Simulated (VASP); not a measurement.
# Zn36H9C3NO36: single point with PBEsol

Zn36H9C3NO36, a slab with vacuum:

```
CELL_PARAMETERS angstrom
9.75000 0.00000 0.00000
0.00000 10.41400 0.00000
0.00000 0.00000 22.06736
ATOMIC_POSITIONS crystal
Zn 0.16667 0.00000 0.11329
Zn 0.00000 0.25000 0.15580
Zn 0.99910 0.00215 0.24280
Zn 0.16615 0.25355 0.28192
Zn 0.16633 0.00063 0.37342
Zn 0.00028 0.27392 0.39806
Zn 0.16667 0.50000 0.11329
Zn 0.00000 0.75000 0.15580
Zn 0.99983 0.50366 0.24284
Zn 0.16974 0.75374 0.28431
Zn 0.16727 0.50546 0.37345
Zn 0.00197 0.77170 0.39689
Zn 0.50000 0.00000 0.11329
Zn 0.33333 0.25000 0.15580
Zn 0.33318 0.00197 0.24292
Zn 0.50043 0.25331 0.28194
Zn 0.49943 0.00067 0.37369
Zn 0.33308 0.26837 0.39661
Zn 0.50000 0.50000 0.11329
Zn 0.33333 0.75000 0.15580
Zn 0.33336 0.50271 0.24267
Zn 0.49726 0.75397 0.28407
Zn 0.49933 0.50501 0.37324
Zn 0.33488 0.76425 0.41446
Zn 0.83333 0.00000 0.11329
Zn 0.66667 0.25000 0.15580
Zn 0.66726 0.00213 0.24281
Zn 0.83330 0.25417 0.28244
Zn 0.83295 0.00367 0.37563
Zn 0.66609 0.27402 0.39802
Zn 0.83333 0.50000 0.11329
Zn 0.66667 0.75000 0.15580
Zn 0.66698 0.50361 0.24284
Zn 0.83354 0.75412 0.28164
Zn 0.83348 0.50400 0.37506
Zn 0.66592 0.77164 0.39669
O 0.16667 0.18850 0.11329
O 0.00000 0.43850 0.15580
O 0.99931 0.19197 0.24274
O 0.16647 0.44359 0.28475
O 0.16468 0.19222 0.36970
O 0.00127 0.44943 0.41442
O 0.16667 0.68850 0.11329
O 0.00000 0.93850 0.15580
O 0.00174 0.69299 0.24327
O 0.16585 0.94376 0.28408
O 0.17085 0.69501 0.37134
O 0.99997 0.94697 0.41439
O 0.50000 0.18850 0.11329
O 0.33333 0.43850 0.15580
O 0.33327 0.19197 0.24283
O 0.50022 0.44334 0.28466
O 0.50162 0.19217 0.36977
O 0.33308 0.44421 0.41262
O 0.50000 0.68850 0.11329
O 0.33333 0.93850 0.15580
O 0.33342 0.69169 0.24251
O 0.50056 0.94394 0.28422
O 0.49747 0.69459 0.37097
O 0.33265 0.94787 0.41098
O 0.83333 0.18850 0.11329
O 0.66667 0.43850 0.15580
O 0.66732 0.19197 0.24273
O 0.83341 0.44422 0.28535
O 0.83318 0.19412 0.37075
O 0.66553 0.44944 0.41418
O 0.83333 0.68850 0.11329
O 0.66667 0.93850 0.15580
O 0.66532 0.69295 0.24324
O 0.83317 0.94415 0.28569
O 0.83397 0.69374 0.36986
O 0.66598 0.94674 0.41454
N 0.33811 0.72074 0.50788
C 0.19655 0.68941 0.52662
C 0.43024 0.61272 0.52303
C 0.38464 0.83879 0.53898
H 0.16159 0.60282 0.50288
H 0.19166 0.67237 0.57597
H 0.12879 0.77035 0.51548
H 0.39607 0.52648 0.49883
H 0.43049 0.59581 0.57244
H 0.53509 0.63541 0.50854
H 0.31819 0.91894 0.52599
H 0.48931 0.86198 0.52440
H 0.38293 0.82480 0.58856
```

```yaml
Program: VASP 6.6.1
Task: single point
Functional: PBEsol
Potentials_or_basis: VASP PAW PBE potentials, release 64 (Zn, O, N, C, H)
Cutoff: 520 eV
k_mesh: 1 × 1 × 1
Occupations: gaussian, width 0.03 eV
Spin: no spin polarisation
```

* Largest force: 1.831 eV/Å
* Band gap on the k mesh: 0.66 eV

Forces in eV/Å, atoms in the order of the input:
```
Zn   0.008  1.208  1.363
Zn  -0.007 -0.794 -0.684
Zn   0.002  0.009 -0.017
Zn  -0.003  0.005  0.020
Zn  -0.008 -0.020  0.002
Zn  -0.002  0.062 -0.146
Zn   0.001  1.237  1.349
Zn   0.042 -0.794 -0.617
Zn  -0.001  0.006 -0.018
Zn  -0.007  0.005  0.002
Zn  -0.017 -0.033  0.004
Zn   0.009  0.059 -0.125
Zn  -0.009  1.208  1.363
Zn   0.000 -0.798 -0.680
Zn   0.006  0.019 -0.027
Zn   0.004  0.003  0.019
Zn   0.009 -0.026  0.001
Zn   0.000  0.058 -0.151
Zn  -0.001  1.236  1.350
Zn  -0.002 -0.785 -0.649
Zn   0.000  0.010 -0.020
Zn   0.009  0.000  0.006
Zn   0.010 -0.027  0.016
Zn   0.004  0.006  0.084
Zn   0.001  1.217  1.346
Zn   0.008 -0.793 -0.684
Zn  -0.002  0.013 -0.017
Zn   0.001  0.006  0.023
Zn   0.003 -0.033  0.006
Zn   0.002  0.045 -0.152
Zn   0.001  1.215  1.350
Zn  -0.038 -0.794 -0.619
Zn  -0.004  0.007 -0.017
Zn   0.000  0.003  0.026
Zn   0.000 -0.028  0.001
Zn   0.003  0.067 -0.133
O   -0.001 -0.585  0.275
O   -0.008  0.182 -0.629
O    0.001 -0.001 -0.001
O    0.006 -0.009  0.006
O    0.003  0.013 -0.002
O   -0.004 -0.061 -0.175
O   -0.011 -0.611  0.252
O   -0.029  0.171 -0.678
O   -0.003 -0.002  0.001
O    0.001 -0.008  0.011
O   -0.023  0.007 -0.007
O   -0.005 -0.043 -0.189
O    0.002 -0.586  0.275
O    0.001  0.154 -0.669
O   -0.004 -0.003 -0.003
O   -0.004 -0.005  0.009
O   -0.003  0.021  0.001
O    0.008 -0.030 -0.131
O    0.014 -0.611  0.253
O    0.002  0.178 -0.692
O   -0.001 -0.001  0.004
O   -0.003 -0.007  0.015
O    0.013  0.006 -0.008
O    0.002 -0.041 -0.119
O   -0.001 -0.590  0.266
O    0.009  0.182 -0.633
O    0.000 -0.003 -0.005
O    0.000 -0.011  0.004
O   -0.002  0.022  0.002
O    0.009 -0.057 -0.176
O    0.001 -0.600  0.289
O    0.024  0.172 -0.679
O    0.007 -0.003 -0.002
O    0.002 -0.006 -0.003
O   -0.006  0.008 -0.004
O    0.007 -0.044 -0.192
N   -0.008  0.003 -0.002
C    0.324  0.079 -0.086
C   -0.201  0.284 -0.028
C   -0.116 -0.293 -0.143
H   -0.044 -0.143 -0.088
H    0.015 -0.016  0.138
H   -0.086  0.129 -0.031
H   -0.073 -0.159 -0.132
H   -0.013  0.001  0.140
H    0.143  0.033 -0.049
H   -0.092  0.115 -0.050
H    0.137  0.029 -0.045
H   -0.011 -0.039  0.135
```

Levels at points of the mesh, in eV from the valence-band top:
```
           k point  band 335  band 336  band 337  band 338  band 339  band 340
(0.00, 0.00, 0.00)     -0.24     -0.16      0.00      0.66      1.78      2.26
```

Wall time 15 min on 4 MPI ranks on Intel(R) Xeon(R) Platinum 8375C CPU @ 2.90GHz (Ice Lake) (shared host), peak memory 0.68 GiB a rank.

Caveat: the k points lie up to 0.64 Å⁻¹ apart; there is no dipole correction, which matters where the two faces differ; semilocal functionals underestimate gaps, and a narrow one can read as zero; the PAW data sets were made with another functional, which shifts forces and pressure a little.
